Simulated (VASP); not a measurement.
# Te (P3_121) in VASP: a series of runs

Te is run at these levels: PBE; tasks: single point.

Program: VASP 6.6.1. These are calculated values, not measurements. Logs are shortened: lines on timing, memory, paths and dates and some standing lists are left out, and cuts for length are marked.

**1. The cell of the first run**

The structure is trigonal, space group P3_121 (No. 152). Conventional cell: a = 4.477 Å, b = 4.477 Å, c = 5.949 Å, α = 90.00°, β = 90.00°, γ = 120.00°. Te (site symmetry 2) has 6 Te at 2.85 to 3.51 Å within 3.8 Å.

**2. Single point, PBE**

INCAR

```
SYSTEM = Te
PREC = Accurate ; ENCUT = 500
EDIFF = 1E-6 ; ISMEAR = -1
SIGMA = 0.1 ; LREAL = .FALSE.
LASPH = .TRUE. ; NELM = 120
ALGO = Normal ; ISIF = 2
LWAVE = .FALSE. ; LCHARG = .TRUE.
GGA = PE ; LELF = .TRUE.
LVHAR = .TRUE. ; NBANDS = 16
GGA_COMPAT = .FALSE.
```

KPOINTS

```
Automatic mesh
0
G
  5 5 3
  0 0 0
```

POSCAR

```
Te
1.0
    4.4769220100      0.0000000000      0.0000000000
   -2.2384610100      3.8771290000      0.0000000000
    0.0000000000      0.0000000000      5.9488005500
Te
3
Direct
    0.7364000000      0.0000000000      0.3333000000
    0.0000000000      0.7364000000      0.6666300000
    0.2636000000      0.2636000000      0.9999700000
```

Potentials or basis: VASP PAW PBE potentials, release 64 (Te).

The run is started by

```bash
$ cat potpaw_PBE.64/Te/POTCAR > POTCAR
$ mpirun -np 1 vasp_std > vasp.out
```

OUTCAR:

```text
SYSTEM = Te
   PREC = Accurate
   ENCUT = 500
   EDIFF = 1E-6
   ISMEAR = -1
   LREAL = .FALSE.
   LASPH = .TRUE.
   NELM = 120
   ISIF = 2
   GGA = PE

 ion  position               nearest neighbor table
   1  0.736  0.000  0.333-   3 2.85   2 2.85   2 3.51   3 3.51   3 3.51   2 3.51
   2  0.000  0.736  0.667-   1 2.85   3 2.85   1 3.51   1 3.51   3 3.51   3 3.51
   3  0.264  0.264  1.000-   1 2.85   2 2.85   1 3.51   1 3.51   2 3.51   2 3.51

  LATTYP: Found a hexagonal cell.
 ALAT       =     4.4769220100
 C/A-ratio  =     1.3287701990

  Lattice vectors:

 A1 = (   4.4769220100,   0.0000000000,   0.0000000000)
 A2 = (  -2.2384610100,   3.8771290000,   0.0000000000)
 A3 = (   0.0000000000,   0.0000000000,   5.9488005500)

Analysis of symmetry for initial positions (statically):
=====================================================================
 Subroutine PRICEL returns:
 Original cell was already a primitive cell.

 Routine SETGRP: Setting up the symmetry group for a
 hexagonal supercell.

 Subroutine GETGRP returns: Found  2 space group operations
 (whereof  1 operations were pure point group operations)
 out of a pool of 24 trial point group operations.

The static configuration has the point symmetry C_1 .
 The point group associated with its full space group is C_2 .

Analysis of symmetry for dynamics (positions and initial velocities):
=====================================================================
 Subroutine PRICEL returns:
 Original cell was already a primitive cell.

 Routine SETGRP: Setting up the symmetry group for a
 hexagonal supercell.

 Subroutine GETGRP returns: Found  2 space group operations
 (whereof  1 operations were pure point group operations)
 out of a pool of 24 trial point group operations.

The dynamic configuration has the point symmetry C_1 .
 The point group associated with its full space group is C_2 .

 Subroutine INISYM returns: Found  2 space group operations
 (whereof  1 operations are pure point group operations),
 and found     1 'primitive' translations

----------------------------------------------------------------------------------------

                                     Primitive cell

  volume of cell :     103.2569

  direct lattice vectors                    reciprocal lattice vectors
     4.476922010  0.000000000  0.000000000     0.223367751  0.128961404  0.000000000
    -2.238461010  3.877129000  0.000000000     0.000000000  0.257922808  0.000000000
     0.000000000  0.000000000  5.948800550     0.000000000  0.000000000  0.168101114

  length of vectors
[... 84 lines left out ...]
   LREAL  =      F    real-space projection
   EDIFFG = 0.1E-04   stopping-criterion for IOM
   NSW    =      0    number of steps for IOM
   IBRION =     -1    ionic relax: 0-MD 1-quasi-New 2-CG
   NFREE  =      0    steps in history (QN), initial steepest desc. (CG)
   ISIF   =      2    stress and relaxation
   ISYM   =      2    0-nonsym 1-usesym 2-fastsym
   POTIM  = 0.5000    time-step for ionic-motion
   TEBEG  =    0.0;   TEEND  =   0.0 temperature during run
   PSTRESS=    0.0 pullay stress
   NELECT =      18.0000    total number of electrons
   NUPDOWN=      -1.0000    fix difference up-down
   EMIN   =  10.00;   EMAX   =-10.00  energy-range for DOS
   EFERMI =   0.00;   METHOD = LEGACY
   ISMEAR =    -1;   SIGMA  =   0.10  broadening in eV -4-tet -1-fermi 0-gaus
   EFERMI_NEDOS =   21; number of points for ismear=-14 and -15
   IALGO  =     38    algorithm
   IMIX   =      4    mixing-type and parameters
     AMIX     =   0.40;   BMIX     =  1.00
     AMIX_MAG =   1.60;   BMIX_MAG =  1.00
  volume/ion in A,a.u.               =      34.42       232.27
  Fermi-wavevector in a.u.,A,eV,Ry     =   0.914519  1.728190 11.379158  0.836345
  Thomas-Fermi vector in A             =   2.039155
   LORBIT       =      0    0 simple, 1 ext, 2 COOP (PROOUT), +10 PAW based schemes
   GGA     = PE    functional components
   LHFCALC =     F    Hartree Fock is set to
   AEXX    =    0.0000 exact exchange contribution
   IVDW    =     0    specifies the selected vdW correction
   LEPSILON=     F    determine dielectric tensor
   LRPA    =     F    only Hartree local field effects (RPA)
 non-spin polarized calculation
  energy-cutoff  :      500.00
  volume of cell :      103.26
 maximum number of plane-waves:      2655
 NGX is ok and might be reduce to    36

 number of electron      17.9999997 magnetization

 Free energy of the ion-electron system (eV)
  ---------------------------------------------------
  ext. energy  EPLUGINS =         0.00000000
  ---------------------------------------------------
  free energy    TOTEN  =        -9.41099342 eV

  energy without entropy =       -9.40824946  energy(sigma->0) =       -9.40962144

 E-fermi :   5.9227     XC(G=0):  -8.9991

 val. band max:        5.3719536099   @ k =   0.4000   0.4000   0.3333
 cond. band min:       6.3765228187   @ k =   0.0000   0.0000   0.3333
 fundamental gap:      1.0045692088
 Fermi energy:         5.9226860816

 k-point     1 :       0.0000    0.0000    0.0000
  band No.  band energies     occupation
      1      -7.7954      2.00000
      2      -4.5195      2.00000
      3      -4.5194      2.00000
      4       2.7236      2.00000
      5       2.9910      2.00000
      6       2.9910      2.00000
[... 433 lines left out ...]
      3      -4.2199      2.00000
      4       0.5522      2.00000
      5       1.0254      2.00000
      6       1.7609      2.00000
[... 8 lines left out ...]
     15      12.8806      0.00000
     16      13.1018      0.00000

------------------------ aborting loop because EDIFF is reached ----------------------------------------

  FORCE on cell =-STRESS in cart. coord.  units (eV):
  Direction    XX          YY          ZZ          XY          YZ          ZX
  --------------------------------------------------------------------------------------
  -------------------------------------------------------------------------------------
  Total        0.8632687      0.8630325      0.9780583     -0.0000000     -0.0002554      0.0000000
  in kB       13.3948353     13.3911709     15.1759588     -0.0000000     -0.0039623      0.0000000
  external PRESSURE =      13.9873217 kB  Pullay stress =       0.0000000 kB

 VOLUME and BASIS-vectors are now :
 -----------------------------------------------------------------------------
  energy-cutoff  :      500.00
  volume of cell :      103.26
      direct lattice vectors                 reciprocal lattice vectors
     4.476922010  0.000000000  0.000000000     0.223367751  0.128961404  0.000000000
    -2.238461010  3.877129000  0.000000000     0.000000000  0.257922808  0.000000000
     0.000000000  0.000000000  5.948800550     0.000000000  0.000000000  0.168101114

 POSITION                                       TOTAL-FORCE (eV/Angst)
 -----------------------------------------------------------------------------------
      3.29681      0.00000      1.98274        -0.256709      0.000000      0.000000
     -1.64840      2.85512      3.96565         0.128355     -0.222253      0.000169
      0.59006      1.02201      5.94862         0.128355      0.222253     -0.000169
 -----------------------------------------------------------------------------------
    total drift:                               -0.000001      0.000000     -0.000000

  FREE ENERGIE OF THE ION-ELECTRON SYSTEM (eV)
  ---------------------------------------------------
  free  energy   TOTEN  =        -9.4109934173 eV

  energy  without entropy=       -9.4082494556  energy(sigma->0) =       -9.40962144
```

OSZICAR:

```text
N       E                     dE             d eps       ncg     rms          rms(c)
DAV:   1     0.710208699649E+02    0.71021E+02   -0.62547E+03   768   0.865E+02
DAV:   2    -0.500403936277E+01   -0.76025E+02   -0.72236E+02  1008   0.134E+02
DAV:   3    -0.935287152935E+01   -0.43488E+01   -0.43324E+01   960   0.359E+01
DAV:   4    -0.943090636281E+01   -0.78035E-01   -0.78031E-01  1136   0.554E+00
DAV:   5    -0.943195241177E+01   -0.10460E-02   -0.10460E-02  1000   0.552E-01    0.121E+01
DAV:   6    -0.941430382668E+01    0.17649E-01   -0.18281E-02  1008   0.804E-01    0.768E+00
DAV:   7    -0.941164533872E+01    0.26585E-02   -0.40641E-02   944   0.121E+00    0.289E-01
DAV:   8    -0.941092565862E+01    0.71968E-03   -0.74903E-03   896   0.475E-01    0.169E-01
DAV:   9    -0.941095552230E+01   -0.29864E-04   -0.21564E-04  1160   0.928E-02    0.121E-01
DAV:  10    -0.941099963498E+01   -0.44113E-04   -0.55715E-05   984   0.461E-02    0.264E-02
DAV:  11    -0.941099332258E+01    0.63124E-05   -0.18513E-05   984   0.264E-02    0.173E-02
DAV:  12    -0.941099341727E+01   -0.94689E-07   -0.22060E-06   872   0.856E-03
   1 F= -.94109934E+01 E0= -.94096214E+01  d E =-.274396E-02
```

stdout:

```text
POSCAR found type information on POSCAR Te
 POSCAR found :  1 types and       3 ions
 scaLAPACK will be used
 LDA part: xc-table for (Slater+PW92), standard interpolation
 POSCAR, INCAR and KPOINTS ok, starting setup
 FFT: planning ... GRIDC
 FFT: planning ... GRID_SOFT
 FFT: planning ... GRID
 WAVECAR not read
 entering main loop
```

It took 40 s on 1 thread of Intel Xeon 8481C, shared host; peak memory 0.23 GiB.

What came out:

```
Free energy            : -9.4110 eV
Pressure               : 1.4 GPa
Largest force          : 0.257 eV/Å
Band gap on the k mesh : 1.00 eV (least direct gap 1.27 eV)
```

Forces on the atoms (eV/Å):
```
Te  -0.257  0.000  0.000
Te   0.128 -0.222  0.000
Te   0.128  0.222  0.000
```

Caveat: spin-orbit coupling is left out, which moves the levels of the heavy elements. A k mesh can miss the band edges.

**3. Single point, PBE**

INCAR

```
PREC = Accurate
ENCUT = 500
EDIFF = 1E-6
ISMEAR = -1
SIGMA = 0.1
LREAL = False
LASPH = True
NELM = 120
ALGO = Normal
ISIF = 2
LWAVE = False
LCHARG = False
GGA = PE
NBANDS = 16
GGA_COMPAT = False
```

KPOINTS

```
Automatic mesh
0
Gamma
  5 5 3
```

POSCAR is that of step 2.

Potentials or basis: VASP PAW PBE potentials, release 64 (Te).

The run is started by

```bash
$ cat potpaw_PBE.64/Te/POTCAR > POTCAR
$ mpirun -np 1 vasp_std > vasp.out
```

Wall time 23 s (1 thread of Intel Xeon 8481C, shared host); peak memory 0.24 GiB.

The run converged. Its results:

| Quantity | Value |
| --- | --- |
| Free energy | -9.4110 eV |
| Pressure | 1.4 GPa |
| Largest force | 0.257 eV/Å |
| Band gap on the k mesh | 1.00 eV (least direct gap 1.27 eV) |

Forces on the atoms (eV/Å):
```
Te  -0.257  0.000  0.000
Te   0.128 -0.222  0.000
Te   0.128  0.222  0.000
```

Stress tensor (GPa, compression positive):
```
1.34 0.00 0.00
0.00 1.34 0.00
0.00 0.00 1.52
```

Levels at points of the mesh, in eV from the valence-band top:
```csv
k point,band 5,band 6,band 7,band 8,band 9,band 10,band 11,band 12,band 13,band 14
"(0.00, 0.00, 0.00)",-2.38,-2.38,-1.23,-1.23,-0.34,1.41,1.41,2.04,5.36,5.36
```

Caveat: spin-orbit coupling is left out, which moves the levels of the heavy elements. A k mesh can miss the band edges.

**4. Single point, PBE, non-collinear spin, zero start, spin-orbit coupling**

INCAR

```
PREC     = Accurate       # precision mode
ENCUT    = 500            # plane-wave cutoff, eV
EDIFF    = 1E-6           # SCF threshold, eV
ISMEAR   = -1             # smearing method
SIGMA    = 0.1            # smearing width, eV
LREAL    = False          # projectors in reciprocal space
LASPH    = True           # aspherical terms in the spheres
NELM     = 200            # most SCF steps
ALGO     = Normal         # electronic algorithm
ISIF     = 2              # what is computed and relaxed
LWAVE    = False          # write WAVECAR
LCHARG   = True           # write CHGCAR
MAGMOM   = 0 0 0 0 0 0 0 0 0 # initial moments
LORBIT   = 11             # projections on sites
LSORBIT  = True           # spin-orbit coupling
GGA_COMPAT= False        
LORBMOM  = True         
GGA      = PE             # functional
LVHAR    = True         
NBANDS   = 31             # bands
```

KPOINTS

```
regular mesh
0
Gamma
  5 5 3
```

POSCAR is that of step 3.

Potentials or basis: VASP PAW PBE potentials, release 64 (Te).

The run is started by

```bash
$ cat potpaw_PBE.64/Te/POTCAR > POTCAR
$ mpirun -np 1 vasp_ncl > vasp.out
```

OUTCAR:

```text
PREC = Accurate
   ENCUT = 500
   EDIFF = 1E-6
   ISMEAR = -1
   LREAL = False
   LASPH = True
   NELM = 200
   ISIF = 2
   LORBIT = 11
   LSORBIT = True
   GGA = PE

 ion  position               nearest neighbor table
   1  0.736  0.000  0.333-   3 2.85   2 2.85   2 3.51   3 3.51   3 3.51   2 3.51
   2  0.000  0.736  0.667-   1 2.85   3 2.85   1 3.51   1 3.51   3 3.51   3 3.51
   3  0.264  0.264  1.000-   1 2.85   2 2.85   1 3.51   1 3.51   2 3.51   2 3.51

  LATTYP: Found a hexagonal cell.
 ALAT       =     4.4769220100
 C/A-ratio  =     1.3287701990

  Lattice vectors:

 A1 = (   4.4769220100,   0.0000000000,   0.0000000000)
 A2 = (  -2.2384610100,   3.8771290000,   0.0000000000)
 A3 = (   0.0000000000,   0.0000000000,   5.9488005500)
[... 1119 lines left out ...]
     0.0000000     0.0000000     0.0000000     0.0000000     0.0000000     0.0000000     0.0000000
     0.0000000     0.0000000     0.0000000     0.0000000     0.0000000     0.0000000     0.0000000
     0.0000000     0.0000000     0.0000000     0.0000000     0.0000000     0.0000000     0.0000000
     0.0000000     0.0000000     0.0000000     0.0000000     0.0000000     0.0000000     0.0000000
     0.0000000     0.0000000     0.0000000     0.0000000     0.0000000     0.0000000     0.0000000

 total charge

# of ion       s       p       d       tot
------------------------------------------
    1        1.432   1.824   0.042   3.298
    2        1.432   1.824   0.042   3.298
    3        1.432   1.824   0.042   3.298
--------------------------------------------------
tot          4.295   5.471   0.127   9.893

 magnetization (x)

# of ion       s       p       d       tot
------------------------------------------
    1        0.000   0.000  -0.000   0.000
    2        0.000   0.000  -0.000   0.000
    3        0.000   0.000  -0.000   0.000
--------------------------------------------------
tot          0.000   0.000  -0.000   0.000

 magnetization (y)

# of ion       s       p       d       tot
------------------------------------------
    1        0.000   0.000   0.000   0.000
    2        0.000   0.000  -0.000   0.000
    3       -0.000  -0.000   0.000  -0.000
--------------------------------------------------
tot          0.000   0.000   0.000   0.000

 magnetization (z)

# of ion       s       p       d       tot
------------------------------------------
    1        0.000   0.000   0.000   0.000
    2       -0.000   0.000  -0.000  -0.000
    3        0.000  -0.000   0.000   0.000
--------------------------------------------------
tot          0.000   0.000   0.000   0.000
```

It took 10 min on 1 thread of Oxide Virtual Turin-like, shared host; peak memory 0.51 GiB.

What came out:

| Quantity | Value |
| --- | --- |
| Free energy | -9.7563 eV |
| Pressure | 1.7 GPa |
| Largest force | 0.291 eV/Å |
| Net moment | 0.00 μB per cell |
| Valence electrons inside the program's atomic spheres | Te 3.30 |

Forces on the atoms (eV/Å):
```
Te  -0.291  0.000  0.000
Te   0.145 -0.252  0.000
Te   0.145  0.252  0.000
```

Moments on the atoms (μB; x, y, z):
```
Te  0.00 0.00 0.00
Te  0.00 0.00 0.00
Te  0.00 0.00 0.00
```
